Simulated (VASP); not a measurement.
# RuWO4 (P2/c) in VASP: single point with r2SCAN

Aim: the single point of RuWO4 with r2SCAN.

All numbers are computed with VASP 6.6.1; they aren't measurements. Logs are shortened: lines on timing, memory, paths and dates and some standing lists are left out, and cuts for length are marked.

## (1) The cell of the first run

It takes space group P2/c (No. 13, monoclinic). Conventional cell: a = 4.746 Å, b = 5.780 Å, c = 5.033 Å, α = 90.00°, β = 90.00°, γ = 90.00°. Within 2.4 Å of O (site symmetry 1) lie 1 W at 1.81 Å and 2 Ru at 2.16 to 2.19 Å. Within 2.6 Å of O (site symmetry 1) lie 2 W at 1.95 to 2.15 Å and 1 Ru at 2.07 Å and 1 O at 2.51 Å. Within 2.4 Å of W (site symmetry 2) lie 6 O at 1.81 to 2.15 Å. Ru (site symmetry 2) has 6 O at 2.07 to 2.19 Å within 2.7 Å.

## (2) Single point, r2SCAN

File POSCAR:

```
RuWO4
1.0
    4.7461920000      0.0000000000      0.0000000000
    0.0000000000      5.7803370000      0.0000000000
    0.0000000000      0.0000000000      5.0325010000
O W Ru
8 2 2
Direct
    0.2540000000      0.3757000000      0.3939000000
    0.7460000000      0.3757000000      0.1061000000
    0.7460000000      0.6243000000      0.6061000000
    0.2540000000      0.6243000000      0.8939000000
    0.2176000000      0.1080000000      0.9321000000
    0.7824000000      0.1080000000      0.5679000000
    0.7824000000      0.8920000000      0.0679000000
    0.2176000000      0.8920000000      0.4321000000
    0.0000000000      0.1773000000      0.2500000000
    0.0000000000      0.8227000000      0.7500000000
    0.5000000000      0.6712000000      0.2500000000
    0.5000000000      0.3288000000      0.7500000000
```

File INCAR.step1:

```
PREC = Accurate
ENCUT = 520
ISMEAR = -1
SIGMA = 0.1
LREAL = F
LASPH = T
NELM = 60
NBANDS = 64
GGA = PE
ALGO = Normal
EDIFF = 1E-4
LWAVE = T
LCHARG = F
```

File INCAR.step2:

```
PREC = Accurate
ENCUT = 520
EDIFF = 1E-7
ISMEAR = -1
SIGMA = 0.1
LREAL = F
LASPH = T
NELM = 60
ALGO = Normal
ISIF = 2
LWAVE = F
LCHARG = T
METAGGA = R2SCAN
LMIXTAU = T
LELF = T
LVHAR = T
NBANDS = 64
ISTART = 1
```

File KPOINTS:

```
Automatic mesh
0
Gamma
  5 4 5
```

Potentials or basis: VASP PAW PBE potentials, release 64 (O, W_sv, Ru_pv).

Launch:

```sh
cat potpaw_PBE.64/O/POTCAR potpaw_PBE.64/W_sv/POTCAR potpaw_PBE.64/Ru_pv/POTCAR > POTCAR
cp INCAR.step1 INCAR
mpirun -np 1 vasp_std > vasp.out
cp INCAR.step2 INCAR
mpirun -np 1 vasp_std > vasp.out
```

OUTCAR:

```text
PREC = Accurate
   ENCUT = 520
   EDIFF = 1E-7
   ISMEAR = -1
   LREAL = F
   LASPH = T
   NELM = 60
   ISIF = 2
   METAGGA = R2SCAN
   ISTART = 1

 ion  position               nearest neighbor table
   1  0.254  0.376  0.394-   9 1.81  12 2.16  11 2.19
   2  0.746  0.376  0.106-   9 1.81  12 2.16  11 2.19
   3  0.746  0.624  0.606-  10 1.81  11 2.16  12 2.19
   4  0.254  0.624  0.894-  10 1.81  11 2.16  12 2.19
   5  0.218  0.108  0.932-   9 1.95  12 2.07  10 2.15
   6  0.782  0.108  0.568-   9 1.95  12 2.07  10 2.15
   7  0.782  0.892  0.068-  10 1.95  11 2.07   9 2.15
   8  0.218  0.892  0.432-  10 1.95  11 2.07   9 2.15
   9  0.000  0.177  0.250-   1 1.81   2 1.81   5 1.95   6 1.95   7 2.15   8 2.15  10 3.25  10 3.25

  10  0.000  0.823  0.750-   3 1.81   4 1.81   7 1.95   8 1.95   5 2.15   6 2.15   9 3.25   9 3.25

  11  0.500  0.671  0.250-   7 2.07   8 2.07   3 2.16   4 2.16   1 2.19   2 2.19  12 3.20  12 3.20

  12  0.500  0.329  0.750-   5 2.07   6 2.07   1 2.16   2 2.16   3 2.19   4 2.19  11 3.20  11 3.20

  LATTYP: Found a simple orthorhombic cell.
 ALAT       =     4.7461920000
 B/A-ratio  =     1.0603239397
 C/A-ratio  =     1.2178894153

  Lattice vectors:

 A1 = (  -4.7461920000,   0.0000000000,   0.0000000000)
 A2 = (   0.0000000000,   0.0000000000,   5.0325010000)
 A3 = (   0.0000000000,   5.7803370000,   0.0000000000)

Analysis of symmetry for initial positions (statically):
=====================================================================
 Subroutine PRICEL returns:
 Original cell was already a primitive cell.

 Routine SETGRP: Setting up the symmetry group for a
 simple orthorhombic supercell.

 Subroutine GETGRP returns: Found  4 space group operations
 (whereof  2 operations were pure point group operations)
 out of a pool of  8 trial point group operations.

The static configuration has the point symmetry S_2 .
 The point group associated with its full space group is C_2h.

Analysis of symmetry for dynamics (positions and initial velocities):
=====================================================================
 Subroutine PRICEL returns:
 Original cell was already a primitive cell.

 Routine SETGRP: Setting up the symmetry group for a
 simple orthorhombic supercell.

 Subroutine GETGRP returns: Found  4 space group operations
 (whereof  2 operations were pure point group operations)
 out of a pool of  8 trial point group operations.

The dynamic configuration has the point symmetry S_2 .
 The point group associated with its full space group is C_2h.

 Subroutine INISYM returns: Found  4 space group operations
 (whereof  2 operations are pure point group operations),
 and found     1 'primitive' translations

----------------------------------------------------------------------------------------

                                     Primitive cell

  volume of cell :     138.0646

  direct lattice vectors                    reciprocal lattice vectors
     4.746192000  0.000000000  0.000000000     0.210695227  0.000000000  0.000000000
     0.000000000  5.780337000  0.000000000     0.000000000  0.173000294  0.000000000
     0.000000000  0.000000000  5.032501000     0.000000000  0.000000000  0.198708356

  length of vectors
     4.746192000  5.780337000  5.032501000     0.210695227  0.173000294  0.198708356

  position of ions in fractional coordinates (direct lattice)
     0.254000000  0.375700000  0.393900000
     0.746000000  0.375700000  0.106100000
     0.746000000  0.624300000  0.606100000
     0.254000000  0.624300000  0.893900000
     0.217600000  0.108000000  0.932100000
     0.782400000  0.108000000  0.567900000
     0.782400000  0.892000000  0.067900000
     0.217600000  0.892000000  0.432100000
     0.000000000  0.177300000  0.250000000
     0.000000000  0.822700000  0.750000000
     0.500000000  0.671200000  0.250000000
     0.500000000  0.328800000  0.750000000

  ion indices of the primitive-cell ions
   primitive index   ion index
                 1           1
                 2           2
                 3           3
                 4           4
                 5           5
                 6           6
                 7           7
                 8           8
                 9           9
                10          10
                11          11
                12          12

----------------------------------------------------------------------------------------

 KPOINTS: Automatic mesh

Automatic generation of k-mesh.
 Grid dimensions read from file:
 generate k-points for:    5    4    5

 Generating k-lattice:

  Cartesian coordinates                     Fractional coordinates (reciprocal lattice)
     0.042139045  0.000000000  0.000000000     0.200000000  0.000000000  0.000000000
     0.000000000  0.043250073  0.000000000     0.000000000  0.250000000  0.000000000
     0.000000000  0.000000000  0.039741671     0.000000000  0.000000000  0.200000000

  Length of vectors
     0.042139045  0.043250073  0.039741671

  Shift w.r.t. Gamma in fractional coordinates (k-lattice)
     0.000000000  0.000000000  0.000000000

 Subroutine IBZKPT returns following result:
 ===========================================

 Found     39 irreducible k-points:

 Following reciprocal coordinates:
            Coordinates               Weight
  0.000000  0.000000  0.000000      1.000000
  0.200000  0.000000  0.000000      2.000000
  0.400000  0.000000  0.000000      2.000000
  0.000000  0.250000  0.000000      2.000000
  0.200000  0.250000  0.000000      4.000000
  0.400000  0.250000  0.000000      4.000000
[... 16 lines left out ...]
  0.400000  0.500000  0.200000      2.000000
  0.400000  0.500000 -0.200000      2.000000
 [... further k-points ...]
   k-points           NKPTS =     39   k-points in BZ     NKDIM =     39   number of bands    NBANDS=     64
   number of dos      NEDOS =    301   number of ions     NIONS =     12
   total plane-waves  NPLWV =  69120
   dimension x,y,z NGX =    36 NGY =   48 NGZ =   40
   dimension x,y,z NGXF=    72 NGYF=   96 NGZF=   80
   ions per type =               8   2   2
   NGX,Y,Z   is equivalent  to a cutoff of  12.61, 13.81, 13.21 a.u.
   NGXF,Y,Z  is equivalent  to a cutoff of  25.22, 27.61, 26.43 a.u.
 SYSTEM =  unknown system
   PREC   = accura    normal or accurate (medium, high low for compatibility)
   ISTART =      1    job   : 0-new  1-cont  2-samecut
   ICHARG =      0    charge: 1-file 2-atom 10-const
   ISPIN  =      1    spin polarized calculation?
   LNONCOLLINEAR =      F non collinear calculations
   LSORBIT =      F    spin-orbit coupling
   LASPH  =      T    aspherical Exc in radial PAW
   ENCUT  =  520.0 eV  38.22 Ry    6.18 a.u.   8.82 10.75  9.36*2*pi/ulx,y,z
   NELM   =     60;   NELMIN=  2; NELMDL=  0     # of ELM steps
   EDIFF  = 0.1E-06   stopping-criterion for ELM
   LREAL  =      F    real-space projection
   EDIFFG = 0.1E-05   stopping-criterion for IOM
   NSW    =      0    number of steps for IOM
   IBRION =     -1    ionic relax: 0-MD 1-quasi-New 2-CG
   NFREE  =      0    steps in history (QN), initial steepest desc. (CG)
   ISIF   =      2    stress and relaxation
   ISYM   =      2    0-nonsym 1-usesym 2-fastsym
   POTIM  = 0.5000    time-step for ionic-motion
   TEBEG  =    0.0;   TEEND  =   0.0 temperature during run
   PSTRESS=    0.0 pullay stress
   NELECT =     104.0000    total number of electrons
   NUPDOWN=      -1.0000    fix difference up-down
   EMIN   =  10.00;   EMAX   =-10.00  energy-range for DOS
   EFERMI =   0.00;   METHOD = LEGACY
   ISMEAR =    -1;   SIGMA  =   0.10  broadening in eV -4-tet -1-fermi 0-gaus
   EFERMI_NEDOS =   21; number of points for ismear=-14 and -15
   IALGO  =     38    algorithm
   IMIX   =      4    mixing-type and parameters
     AMIX     =   0.40;   BMIX     =  1.00
     AMIX_MAG =   1.60;   BMIX_MAG =  1.00
  volume/ion in A,a.u.               =      11.51        77.64
  Fermi-wavevector in a.u.,A,eV,Ry     =   1.489562  2.814863 30.188526  2.218794
  Thomas-Fermi vector in A             =   2.602454
   LORBIT       =      0    0 simple, 1 ext, 2 COOP (PROOUT), +10 PAW based schemes
   METAGGA = R2SCAN    functional components
   LHFCALC =     F    Hartree Fock is set to
   AEXX    =    0.0000 exact exchange contribution
   IVDW    =     0    specifies the selected vdW correction
   LEPSILON=     F    determine dielectric tensor
   LRPA    =     F    only Hartree local field effects (RPA)
 non-spin polarized calculation
  energy-cutoff  :      520.00
  volume of cell :      138.06
 maximum number of plane-waves:      3738
 NGX is ok and might be reduce to    36

 number of electron     103.9999978 magnetization

 Free energy of the ion-electron system (eV)
  ---------------------------------------------------
  ext. energy  EPLUGINS =         0.00000000
  ---------------------------------------------------
  free energy    TOTEN  =      -220.84480247 eV

  energy without entropy =     -220.74766398  energy(sigma->0) =     -220.79623323

 E-fermi :   6.6777     XC(G=0): -12.3694

 val. band max:        6.4852084556   @ k =   0.4000   0.0000   0.4000
 cond. band min:       6.6857536503   @ k =   0.0000   0.0000   0.0000
 fundamental gap:      0.2005451946
 Fermi energy:         6.6777367633

 k-point     1 :       0.0000    0.0000    0.0000
  band No.  band energies     occupation
      1     -71.9521      2.00000
      2     -71.9447      2.00000
      3     -37.4085      2.00000
      4     -37.4082      2.00000
      5     -37.3489      2.00000
      6     -37.3074      2.00000
[... 56 lines left out ...]
     63      10.8769      0.00000
     64      11.7551      0.00000

 k-point     2 :       0.2000    0.0000    0.0000
  band No.  band energies     occupation
      1     -71.9521      2.00000
      2     -71.9447      2.00000
      3     -37.4085      2.00000
      4     -37.4081      2.00000
      5     -37.3488      2.00000
      6     -37.3073      2.00000
[... 1530 lines left out ...]
     63      11.8224      0.00000
     64      12.1916      0.00000

 [... further k-points ...]

------------------------ aborting loop because EDIFF is reached ----------------------------------------

  FORCE on cell =-STRESS in cart. coord.  units (eV):
  Direction    XX          YY          ZZ          XY          YZ          ZX
  --------------------------------------------------------------------------------------
  -------------------------------------------------------------------------------------
  Total       -5.3087980     -4.3786215     -5.5530008      0.0000000      0.0000000      0.6959631
  in kB      -61.6062040    -50.8119260    -64.4400676      0.0000000      0.0000000      8.0763381
  external PRESSURE =     -58.9527325 kB  Pullay stress =       0.0000000 kB

 VOLUME and BASIS-vectors are now :
 -----------------------------------------------------------------------------
  energy-cutoff  :      520.00
  volume of cell :      138.06
      direct lattice vectors                 reciprocal lattice vectors
     4.746192000  0.000000000  0.000000000     0.210695227  0.000000000  0.000000000
     0.000000000  5.780337000  0.000000000     0.000000000  0.173000294  0.000000000
     0.000000000  0.000000000  5.032501000     0.000000000  0.000000000  0.198708356

 POSITION                                       TOTAL-FORCE (eV/Angst)
 -----------------------------------------------------------------------------------
      1.20553      2.17167      1.98230         0.809209      0.695605      0.635106
      3.54066      2.17167      0.53395        -0.809209      0.695605     -0.635106
      3.54066      3.60866      3.05020        -0.809209     -0.695605     -0.635106
      1.20553      3.60866      4.49855         0.809209     -0.695605      0.635106
      1.03277      0.62428      4.69079        -0.313773     -0.437319     -0.191397
      3.71342      0.62428      2.85796         0.313773     -0.437319      0.191397
      3.71342      5.15606      0.34171         0.313773      0.437319      0.191397
      1.03277      5.15606      2.17454        -0.313773      0.437319     -0.191397
      0.00000      1.02485      1.25813        -0.000000     -1.118246     -0.000000
      0.00000      4.75548      3.77438        -0.000000      1.118246     -0.000000
      2.37310      3.87976      1.25813        -0.000000     -2.280509     -0.000000
      2.37310      1.90057      3.77438        -0.000000      2.280509     -0.000000
 -----------------------------------------------------------------------------------
    total drift:                                0.000000     -0.000000      0.000000

  FREE ENERGIE OF THE ION-ELECTRON SYSTEM (eV)
  ---------------------------------------------------
  free  energy   TOTEN  =      -220.8448024686 eV

  energy  without entropy=     -220.7476639846  energy(sigma->0) =     -220.79623323
```

Wall time 28 min (1 thread of Intel Xeon 8259CL, shared host); peak memory 0.46 GiB.

Results:

```
Free energy            : -220.8448 eV
Pressure               : -5.9 GPa
Largest force          : 2.281 eV/Å
Band gap on the k mesh : 0.20 eV (least direct gap 0.37 eV)
```

Forces on the atoms (eV/Å):
```
O    0.809  0.696  0.635
O   -0.809  0.696 -0.635
O   -0.809 -0.696 -0.635
O    0.809 -0.696  0.635
O   -0.314 -0.437 -0.191
O    0.314 -0.437  0.191
O    0.314  0.437  0.191
O   -0.314  0.437 -0.191
W    0.000 -1.118  0.000
W    0.000  1.118  0.000
Ru   0.000 -2.281  0.000
Ru   0.000  2.281  0.000
```

Stress tensor (GPa, compression positive):
```
-6.16  0.00  0.81
 0.00 -5.08  0.00
 0.81  0.00 -6.44
```

Levels at points of the mesh, in eV from the valence-band top:
| k point | band 50 | band 51 | band 52 | band 53 | band 54 | band 55 |
| --- | --- | --- | --- | --- | --- | --- |
| (0.00, 0.00, 0.00) | -0.61 | -0.49 | -0.17 | 0.20 | 0.63 | 1.32 |
| (0.00, 0.50, 0.00) | -0.49 | -0.17 | -0.11 | 0.74 | 0.97 | 1.04 |

Caveat: the cell stands under tension; the PAW data sets were made with another functional, which shifts forces and pressure a little; spin-orbit coupling is left out, which moves the levels of the heavy elements.
